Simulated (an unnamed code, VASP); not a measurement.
**One calculation of TiZn3, two programs**

Contents of INCAR:

```
SYSTEM = TiZn3
  ALGO = Normal
  EDIFF = 1E-6
  ENCUT = 520
  GGA = CA
  ISIF = 2
  ISMEAR = -1
  LASPH = .True.
  LCHARG = .False.
  LREAL = .False.
  LWAVE = .False.
  NBANDS = 32
  NELM = 100
  PREC = Accurate
  SIGMA = 0.05
```

File KPOINTS:

```
k-points
0
Gamma
  9 9 9
  0 0 0
```

Contents of POSCAR:

```
TiZn3
1.0
    3.9322000000     -0.0196610000     -0.0196610000
   -0.0196610000      3.9322000000     -0.0196610000
   -0.0196610000     -0.0196610000      3.9322000000
Ti Zn
1 3
Direct
    0.0000000000      0.0000000000      0.0000000000
    0.0000000000      0.5000000000      0.5000000000
    0.5000000000      0.0000000000      0.5000000000
    0.5000000000      0.5000000000      0.0000000000
```

Input for the unnamed code:

```yaml
crystal:
  lattice:
    - [3.9322, -0.019661, -0.019661]
    - [-0.019661, 3.9322, -0.019661]
    - [-0.019661, -0.019661, 3.9322]
  atoms:
    - { symbol: Ti, position: [0.0, 0.0, 0.0] }
    - { symbol: Zn, position: [0.0, 0.5, 0.5] }
    - { symbol: Zn, position: [0.5, 0.0, 0.5] }
    - { symbol: Zn, position: [0.5, 0.5, 0.0] }
kpoints:
  mp_grid: { grid: [9, 9, 9] }
  band_path:
    path:
      - [0.0, 0.0, 0.0]
      - [0.5, 0.0, 0.0]
      - [0.5, -0.5, 0.5]
      - [0.4901240068, -0.5098759932, 0.4901240068]
      - [0.4901240068, 0.4901240068, 0.4901240068]
      - [0.0, 0.0, 0.0]
      - [0.5, -0.5, 0.0]
    npoints: 5
scf:
  occupations: { method: fermi_dirac, width: 0.05 }
hamiltonian:
  xc: lda
  pseudopotentials: { kind: all_electron, lapw: { basis_error: 0.001 } }
output:
  forces: true
  stress: true
  eigenvalues: true
```

Change from the starting cell: equal xy, yz and zx shear strains of -1 %.

Alike in both runs: task single point; functional LDA; k mesh 9 × 9 × 9; occupations fermi-dirac, width 0.05 eV; no spin polarisation.

|  | VASP | unnamed code |
| --- | --- | --- |
| version | VASP 6.6.1 | unnamed code |
| potentials or method | VASP PAW LDA potentials, release 64 (Ti_sv, Zn), cutoff 520 eV | all-electron LAPW, scalar-relativistic |

VASP gave:

- pressure (GPa): -9.4
- traceless stress, the component that is largest in VASP (GPa): 0.65

**Question.** Which values does the unnamed code return?

**Answer.** Pressure (GPa): -9.9; traceless stress, the component that is largest in VASP (GPa): 0.64.

LDA's correlation is that of Perdew and Zunger in VASP and of Perdew and Wang (1992) in the unnamed code. The unnamed code ran all-electron here, and VASP with PAW potentials.

How long it took:

- unnamed code: 57 s of wall time on 1 thread of an Arm Neoverse V2, started by `dft run input.yaml --threads 1 --pin off --max-ram 4096MiB --backend cpu --events-out ev --progress --plain --runs-dir out`.

Each time is that of a single run on a host shared with other jobs, which can slow it. A time includes anything else that the run computed. The unnamed code was a development build.
